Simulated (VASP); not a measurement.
A run of VASP 6.6.1 is set up as follows.

File INCAR:

```
PREC = Accurate ; ENCUT = 550
EDIFF = 1E-6 ; ISMEAR = 0
SIGMA = 0.15 ; LREAL = F
LASPH = T ; NELM = 300
ALGO = All ; ISIF = 2
LWAVE = F ; LCHARG = F
GGA = PS ; NBANDS = 25
GGA_COMPAT = F ; ISEARCH = 1
KPAR = 4
```

KPOINTS

```
regular mesh
0
Gamma
  12 12 14
```

File POSCAR:

```
Ti
1.0
    4.5691000000      0.0000000000      0.0000000000
   -2.2845500000      3.9569566724      0.0000000000
    0.0000000000      0.0000000000      2.7312000000
Ti
3
Direct
    0.0000000000      0.0000000000      0.0000000000
    0.3333333333      0.6666666667      0.5000000000
    0.6666666667      0.3333333333      0.5000000000
```

Potentials or basis: VASP PAW PBE potentials, release 64 (Ti_sv).

Run with:

```console
$ cat potpaw_PBE.64/Ti_sv/POTCAR > POTCAR
$ mpirun -np 4 vasp_std > vasp.out
```

Problem. What does it give for the pressure?

Solution. 0.1 GPa.

Problem. Predict the band gap on the k mesh.

Solution. Zero (bands 18 and 19 overlap by 0.30 eV).

Stress tensor (GPa, compression positive):
```
-2.37  0.00  0.00
 0.00 -2.37  0.00
 0.00  0.00  4.98
```

Caveat: the stress differs along the axes, from -2 to 5 GPa; the PAW data sets were made with another functional, which shifts forces and pressure a little.

Timing: the PBEsol single point behind this (3 atoms in its input) needed 82 s of wall time on 4 MPI ranks of Intel Xeon Platinum 8259CL (Skylake/Cascade Lake). The host was shared with other jobs.
